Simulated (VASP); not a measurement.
# Si (C2/m) in VASP: single point with r2SCAN

Aim: the single point of Si with r2SCAN.

All numbers are computed with VASP 6.6.1; they aren't measurements. Logs are shortened: lines on timing, memory, paths and dates and some standing lists are left out, and cuts for length are marked.

**1. The cell of the first run**

It takes space group C2/m (No. 12, monoclinic). Conventional cell: a = 13.845 Å, b = 3.847 Å, c = 6.338 Å, α = 90.00°, β = 96.79°, γ = 90.00°. Si (site symmetry m) has 4 Si at 2.34 to 2.38 Å within 3.1 Å. Si (site symmetry m) has 4 Si at 2.38 to 2.42 Å within 3.1 Å. Within 3.1 Å of Si (site symmetry m) lie 4 Si at 2.32 to 2.34 Å. Within 3.1 Å of Si (site symmetry m) lie 4 Si at 2.32 to 2.42 Å.

**2. Single point, r2SCAN**

The input, POSCAR:

```
Si
1.0
    6.9225190533     -1.9236384845     -0.0011795827
    6.9225190533      1.9236384845     -0.0011795827
   -0.7488302693      0.0000000000      6.2940678332
Si
8
Direct
    0.0556241374      0.0556241374      0.8742192530
    0.9443758626      0.9443758626      0.1257807470
    0.5590179416      0.5590179416      0.6534804639
    0.4409820584      0.4409820584      0.3465195361
    0.2128093689      0.2128093689      0.0573829428
    0.7871906311      0.7871906311      0.9426170572
    0.7270604250      0.7270604250      0.5855363366
    0.2729395750      0.2729395750      0.4144636634
```

The input, INCAR.step1:

```
SYSTEM = Si
ALGO = Normal
EDIFF = 1E-4
ENCUT = 520
GGA = PE
ISMEAR = 0
LASPH = .TRUE.
LCHARG = .FALSE.
LREAL = .FALSE.
LWAVE = .TRUE.
NBANDS = 26
NELM = 60
PREC = Accurate
SIGMA = 0.02
```

The input, INCAR.step2:

```
SYSTEM = Si
ALGO = Normal
EDIFF = 1E-6
ENCUT = 520
ISIF = 2
ISMEAR = 0
ISTART = 1
LASPH = .TRUE.
LCHARG = .FALSE.
LMIXTAU = .TRUE.
LREAL = .FALSE.
LWAVE = .FALSE.
METAGGA = R2SCAN
NBANDS = 26
NELM = 60
PREC = Accurate
SIGMA = 0.02
```

The input, KPOINTS:

```
k-points
0
G
  10 10 6
  0 0 0
```

Potentials or basis: VASP PAW PBE potentials, release 64 (Si).

Started as:

```
$ cat potpaw_PBE.64/Si/POTCAR > POTCAR
$ cp INCAR.step1 INCAR
$ mpirun -np 1 vasp_std > vasp.out
$ cp INCAR.step2 INCAR
$ mpirun -np 1 vasp_std > vasp.out
```

OUTCAR:

```text
SYSTEM = Si
   EDIFF = 1E-6
   ENCUT = 520
   ISIF = 2
   ISMEAR = 0
   ISTART = 1
   LASPH = .TRUE.
   LREAL = .FALSE.
   METAGGA = R2SCAN
   NELM = 60
   PREC = Accurate

 ion  position               nearest neighbor table
   1  0.056  0.056  0.874-   5 2.34   2 2.34   3 2.38   3 2.38
   2  0.944  0.944  0.126-   6 2.34   1 2.34   4 2.38   4 2.38
   3  0.559  0.559  0.653-   1 2.38   1 2.38   4 2.39   7 2.42
   4  0.441  0.441  0.347-   2 2.38   2 2.38   3 2.39   8 2.42
   5  0.213  0.213  0.057-   8 2.32   6 2.34   6 2.34   1 2.34
   6  0.787  0.787  0.943-   7 2.32   5 2.34   5 2.34   2 2.34
   7  0.727  0.727  0.586-   6 2.32   8 2.33   8 2.33   3 2.42
   8  0.273  0.273  0.414-   5 2.32   7 2.33   7 2.33   4 2.42

  LATTYP: Found a base centered monoclinic cell.
 ALAT       =    13.8450383076
 B/A-ratio  =     0.2778812802
 C/A-ratio  =     0.4578143318
 COS(beta)  =    -0.1183099860

  Lattice vectors:

 A1 = (   6.9225190533,  -1.9236384845,  -0.0011795827)
 A2 = (   6.9225190533,   1.9236384845,  -0.0011795827)
 A3 = (  -0.7488302693,   0.0000000000,   6.2940678332)

Analysis of symmetry for initial positions (statically):
=====================================================================
 Subroutine PRICEL returns:
 Original cell was already a primitive cell.

 Routine SETGRP: Setting up the symmetry group for a
 base centered monoclinic supercell.

 Subroutine GETGRP returns: Found  4 space group operations
 (whereof  4 operations were pure point group operations)
 out of a pool of  4 trial point group operations.

The static configuration has the point symmetry C_2h.

Analysis of symmetry for dynamics (positions and initial velocities):
=====================================================================
 Subroutine PRICEL returns:
 Original cell was already a primitive cell.

 Routine SETGRP: Setting up the symmetry group for a
 base centered monoclinic supercell.

 Subroutine GETGRP returns: Found  4 space group operations
 (whereof  4 operations were pure point group operations)
 out of a pool of  4 trial point group operations.

The dynamic configuration has the point symmetry C_2h.

 Subroutine INISYM returns: Found  4 space group operations
 (whereof  4 operations are pure point group operations),
 and found     1 'primitive' translations

[... 109 lines left out ...]
   NSW    =      0    number of steps for IOM
   IBRION =     -1    ionic relax: 0-MD 1-quasi-New 2-CG
   NFREE  =      0    steps in history (QN), initial steepest desc. (CG)
   ISIF   =      2    stress and relaxation
   ISYM   =      2    0-nonsym 1-usesym 2-fastsym
   POTIM  = 0.5000    time-step for ionic-motion
   TEBEG  =    0.0;   TEEND  =   0.0 temperature during run
   PSTRESS=    0.0 pullay stress
   NELECT =      32.0000    total number of electrons
   NUPDOWN=      -1.0000    fix difference up-down
   EMIN   =  10.00;   EMAX   =-10.00  energy-range for DOS
   EFERMI =   0.00;   METHOD = LEGACY
   ISMEAR =     0;   SIGMA  =   0.02  broadening in eV -4-tet -1-fermi 0-gaus
   EFERMI_NEDOS =   21; number of points for ismear=-14 and -15
   IALGO  =     38    algorithm
   IMIX   =      4    mixing-type and parameters
     AMIX     =   0.40;   BMIX     =  1.00
     AMIX_MAG =   1.60;   BMIX_MAG =  1.00
  volume/ion in A,a.u.               =      20.95       141.40
  Fermi-wavevector in a.u.,A,eV,Ry     =   0.942638  1.781327 12.089669  0.888566
  Thomas-Fermi vector in A             =   2.070267
   LORBIT       =      0    0 simple, 1 ext, 2 COOP (PROOUT), +10 PAW based schemes
   METAGGA = R2SCAN    functional components
   LHFCALC =     F    Hartree Fock is set to
   AEXX    =    0.0000 exact exchange contribution
   IVDW    =     0    specifies the selected vdW correction
   LEPSILON=     F    determine dielectric tensor
   LRPA    =     F    only Hartree local field effects (RPA)
 non-spin polarized calculation
 Gauss-broadening in eV      SIGMA  =   0.02
  energy-cutoff  :      520.00
  volume of cell :      167.63
 maximum number of plane-waves:      4534
 NGX is ok and might be reduce to    54

 number of electron      32.0000000 magnetization

 Free energy of the ion-electron system (eV)
  ---------------------------------------------------
  ext. energy  EPLUGINS =         0.00000000
  ---------------------------------------------------
  free energy    TOTEN  =       -69.53666240 eV

  energy without entropy =      -69.53666240  energy(sigma->0) =      -69.53666240

 E-fermi :   5.6168     XC(G=0):  -9.5974

 val. band max:        5.4923244323   @ k =   0.0000   0.0000   0.0000
 cond. band min:       5.9264370180   @ k =   0.5000   0.5000   0.5000
 fundamental gap:      0.4341125857
 Fermi energy:         5.6168499740

 k-point     1 :       0.0000    0.0000    0.0000
  band No.  band energies     occupation
      1      -7.2485      2.00000
      2      -4.8942      2.00000
      3      -4.6492      2.00000
      4      -4.0800      2.00000
      5      -2.1259      2.00000
      6      -1.5603      2.00000
[... 685 lines left out ...]
     25       9.3577      0.00000
     26       9.4790      0.00000

 [... further k-points ...]

------------------------ aborting loop because EDIFF is reached ----------------------------------------

  FORCE on cell =-STRESS in cart. coord.  units (eV):
  Direction    XX          YY          ZZ          XY          YZ          ZX
  --------------------------------------------------------------------------------------
  -------------------------------------------------------------------------------------
  Total       -0.2315969     -0.2342557     -0.2417305      0.0000000      0.0000000     -0.0164666
  in kB       -2.2136202     -2.2390332     -2.3104781      0.0000000      0.0000000     -0.1573894
  external PRESSURE =      -2.2543772 kB  Pullay stress =       0.0000000 kB

 VOLUME and BASIS-vectors are now :
 -----------------------------------------------------------------------------
  energy-cutoff  :      520.00
  volume of cell :      167.63
      direct lattice vectors                 reciprocal lattice vectors
     6.922519053 -1.923638485 -0.001179583     0.072229507 -0.259924099  0.008593432
     6.922519053  1.923638485 -0.001179583     0.072229507  0.259924099  0.008593432
    -0.748830269  0.000000000  6.294067833     0.000027073  0.000000000  0.158882983

 POSITION                                       TOTAL-FORCE (eV/Angst)
 -----------------------------------------------------------------------------------
      0.11548      0.00000      5.50226         0.004873      0.000000      0.006188
     12.98073      0.00000      0.78944        -0.004873      0.000000     -0.006188
      7.25028      0.00000      4.11173         0.000477      0.000000      0.000875
      5.84593      0.00000      2.17998        -0.000477      0.000000     -0.000875
      2.90338      0.00000      0.36067         0.009140      0.000000     -0.001713
     10.19282      0.00000      5.93104        -0.009140      0.000000      0.001713
      9.62771      0.00000      3.68369         0.006372      0.000000      0.003149
      3.46850      0.00000      2.60802        -0.006372      0.000000     -0.003149
 -----------------------------------------------------------------------------------
    total drift:                                0.000000     -0.000000     -0.000000

  FREE ENERGIE OF THE ION-ELECTRON SYSTEM (eV)
  ---------------------------------------------------
  free  energy   TOTEN  =       -69.5366623996 eV

  energy  without entropy=      -69.5366623996  energy(sigma->0) =      -69.53666240
```

OSZICAR.step1:

```text
N       E                     dE             d eps       ncg     rms          rms(c)
DAV:   1     0.655087424401E+02    0.65509E+02   -0.11832E+04  8944   0.101E+03
DAV:   2    -0.383350295197E+02   -0.10384E+03   -0.95521E+02 11292   0.146E+02
DAV:   3    -0.436114033063E+02   -0.52764E+01   -0.51903E+01 11904   0.302E+01
DAV:   4    -0.437124110453E+02   -0.10101E+00   -0.10072E+00 11364   0.522E+00
DAV:   5    -0.437150351296E+02   -0.26241E-02   -0.26223E-02 11654   0.811E-01    0.968E+00
DAV:   6    -0.430712623250E+02    0.64377E+00   -0.42601E-01 11008   0.298E+00    0.585E+00
DAV:   7    -0.428300323623E+02    0.24123E+00   -0.76637E-01 11268   0.361E+00    0.643E-01
DAV:   8    -0.428344142910E+02   -0.43819E-02   -0.89317E-02 10974   0.154E+00    0.485E-01
DAV:   9    -0.428362672374E+02   -0.18529E-02   -0.74444E-03 11004   0.400E-01    0.205E-01
DAV:  10    -0.428372251312E+02   -0.95789E-03   -0.13242E-03 10216   0.157E-01    0.729E-02
DAV:  11    -0.428376229721E+02   -0.39784E-03   -0.49612E-04 10550   0.102E-01    0.403E-02
DAV:  12    -0.428376502887E+02   -0.27317E-04   -0.70034E-05  6612   0.427E-02
   1 F= -.42837650E+02 E0= -.42837650E+02  d E =-.574223E-11
```

Wall time 85 min (1 thread of Oxide Virtual Turin-like, shared host); peak memory 0.68 GiB.

What came out:

```
Free energy            : -69.5367 eV
Pressure               : -0.2 GPa
Largest force          : 0.009 eV/Å
Band gap on the k mesh : 0.43 eV (least direct gap 0.74 eV)
```

Forces on the atoms (eV/Å):
```
Si   0.005  0.000  0.006
Si  -0.005  0.000 -0.006
Si   0.000  0.000  0.001
Si   0.000  0.000 -0.001
Si   0.009  0.000 -0.002
Si  -0.009  0.000  0.002
Si   0.006  0.000  0.003
Si  -0.006  0.000 -0.003
```

Levels at points of the mesh, in eV from the valence-band top:
```
           k point  band 14  band 15  band 16  band 17  band 18  band 19
(0.00, 0.00, 0.00)    -0.79    -0.39     0.00     0.74     1.76     1.85
(0.50, 0.00, 0.00)    -2.94    -2.31    -2.01     1.01     1.76     2.06
(0.50, 0.50, 0.00)    -1.18    -0.83    -0.43     0.58     1.41     2.42
(0.00, 0.00, 0.50)    -1.39    -1.11    -1.01     1.11     1.51     2.03
(0.50, 0.00, 0.50)    -2.08    -1.86    -1.54     1.24     1.64     1.78
(0.50, 0.50, 0.50)    -1.59    -1.22    -0.83     0.43     1.50     1.60
```

Caveat: the PAW data sets were made with another functional, which shifts forces and pressure a little.
